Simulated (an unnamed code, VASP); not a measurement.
MgBe2F4 in VASP and in the unnamed code

INCAR

```
SYSTEM = MgBe2F4
  PREC = Accurate
  ENCUT = 600
  EDIFF = 1E-6
  ISMEAR = 0
  SIGMA = 0.1
  LREAL = .False.
  LASPH = .True.
  NELM = 60
  ALGO = Normal
  ISIF = 3
  LWAVE = .False.
  LCHARG = .False.
  GGA = PE
  IBRION = 2
  NSW = 90
  EDIFFG = -0.04
```

File KPOINTS:

```
regular mesh
0
Gamma
  4 4 4
  0 0 0
```

Contents of POSCAR:

```
MgBe2F4
1.0
    2.6296328500     -4.6183582500      0.0000000000
    2.6296328500      4.6183582500      0.0000000000
    0.0000000000      0.0000000000      4.9798116800
Mg Be F
2 4 8
Direct
    0.0000000000      0.5000000000      0.0000000000
    0.5000000000      0.0000000000      0.0000000000
    0.7500000000      0.2500000000      0.3554073800
    0.2500000000      0.7500000000      0.6445926200
    0.0000000000      0.0000000000      0.0000000000
    0.5000000000      0.5000000000      0.0000000000
    0.0000000000      0.5000000000      0.5000000000
    0.5000000000      0.0000000000      0.5000000000
    0.8750000000      0.1250000000      0.1777036900
    0.6250000000      0.3750000000      0.1777036900
    0.1250000000      0.8750000000      0.8222963100
    0.3750000000      0.6250000000      0.8222963100
    0.2500000000      0.2500000000      0.0000000000
    0.7500000000      0.7500000000      0.0000000000
```

Input for the unnamed code:

```yaml
crystal:
  lattice:
    - [2.62963285, -4.61835825, 0.0]
    - [2.62963285, 4.61835825, 0.0]
    - [0.0, 0.0, 4.97981168]
  atoms:
    - { symbol: Mg, position: [0.0, 0.5, 0.0] }
    - { symbol: Mg, position: [0.5, 0.0, 0.0] }
    - { symbol: Be, position: [0.75, 0.25, 0.35540738] }
    - { symbol: Be, position: [0.25, 0.75, 0.64459262] }
    - { symbol: Be, position: [0.0, 0.0, 0.0] }
    - { symbol: Be, position: [0.5, 0.5, 0.0] }
    - { symbol: F, position: [0.0, 0.5, 0.5] }
    - { symbol: F, position: [0.5, 0.0, 0.5] }
    - { symbol: F, position: [0.875, 0.125, 0.17770369] }
    - { symbol: F, position: [0.625, 0.375, 0.17770369] }
    - { symbol: F, position: [0.125, 0.875, 0.82229631] }
    - { symbol: F, position: [0.375, 0.625, 0.82229631] }
    - { symbol: F, position: [0.25, 0.25, 0.0] }
    - { symbol: F, position: [0.75, 0.75, 0.0] }
basis:
  ecutwfc: 420
kpoints:
  mp_grid: { grid: [4, 4, 4] }
hamiltonian:
  xc: pbe
scf:
  occupations: { method: gaussian, width: 0.1 }
  lower_state_search: "off"
output:
  forces: true
  stress: true
  eigenvalues: true
relax:
  adjacent_minimum: "off"
  f_tol: 0.04
  max_steps: 70
  cell: { stress_tol: 0.4 }
```

Alike in both runs: task relaxation of cell and atoms; functional PBE; k mesh 4 × 4 × 4; occupations gaussian, width 0.1 eV; no spin polarisation.

|  | VASP | unnamed code |
| --- | --- | --- |
| version | VASP 6.6.1 | unnamed code |
| potentials or method | VASP PAW PBE potentials, release 64 (Mg, Be, F) | scalar-relativistic, plane waves, PAW |
| plane-wave cutoff (eV) | 600 | 420 |
| valence electrons in the cell | 68 | 84 |

```tsv
	VASP	unnamed code	unnamed code less VASP
gap on the k mesh at the Fermi level, each at its own relaxed structure (eV)	0.65	0.45	-0.197
relaxed volume (Å³/atom)	12.58	13.55	+0.973
relaxed length of the cell vector where the two differ most in proportion (Å)	5.995	6.501	+0.5068
```

One of these differences is far larger than is usual between the two programs; its cause wasn't traced. VASP's potentials hold 68 valence electrons a cell and the unnamed code's 84, so a difference there can come from the potentials and not from the codes.

Noted on VASP's run: the volume moved by over 15 %.

Cost of the runs:

- unnamed code: 6.3 min of wall time on 1 thread of an Intel Xeon at 2.7 GHz, started by `dft run input.yaml --threads 1 --pin off --max-ram 2560MiB --backend cpu --events-out ev --progress --plain --runs-dir out`.

Each run was timed once on a shared host, so it is rough. The unnamed code's time covers its whole relaxation, of 24 steps. The unnamed code was a development build. These times show the scale of the cost.
